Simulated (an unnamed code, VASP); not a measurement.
One calculation of AlHg6, two programs

```
Al Hg
1.0
     7.27989    0.00000    0.00000
     0.00000    7.27989    0.00000
     0.00000    0.00000    7.27989
Al Hg
1 6
Direct
  0.00000 0.00000 0.00000
  0.19532 0.50000 0.50000
  0.50000 0.19532 0.50000
  0.80468 0.50000 0.50000
  0.50000 0.80468 0.50000
  0.50000 0.50000 0.19532
  0.50000 0.50000 0.80468
```

Change from the starting cell: species swapped into the SiB6 type (Pm-3m, No. 221).

Alike in both runs: functional PBE; k mesh 4 × 4 × 4; occupations gaussian, width 0.1 eV; no spin polarisation.

The unnamed code relaxed the structure, and its values are those at the end. VASP's run is a single point on that final structure, the one shown.

```csv
,VASP,unnamed code
version,VASP 6.6.1,unnamed code
potentials or method,"VASP PAW PBE potentials, release 64 (Al, Hg)","scalar-relativistic, plane waves, PAW"
plane-wave cutoff (eV),500,420
valence electrons in the cell,75,123
```

```csv
,VASP,unnamed code,unnamed code less VASP
gap on the k mesh at the Fermi level (eV),none,none,-
pressure (GPa),0.2,0.2,-0.07
rms of the force components (eV/Å),0.006,0.007,+0.0012
```

A gap of «none» marks a metal or a gap that the smearing closes. VASP's potentials hold 75 valence electrons a cell and the unnamed code's 123, so a difference there can come from the potentials and not from the codes.

Neither program's run includes spin-orbit coupling.

Cost of the runs:

- unnamed code: 248 s of wall time on 1 thread of an Arm Neoverse N1, started by `dft run input.yaml --threads 1 --pin off --max-ram 2560MiB --backend cpu --events-out ev --progress --plain --runs-dir out`.

Each run was timed once on a host shared with other jobs, which can slow it. The unnamed code's time covers its whole relaxation, of 10 steps. The unnamed code was a development build.
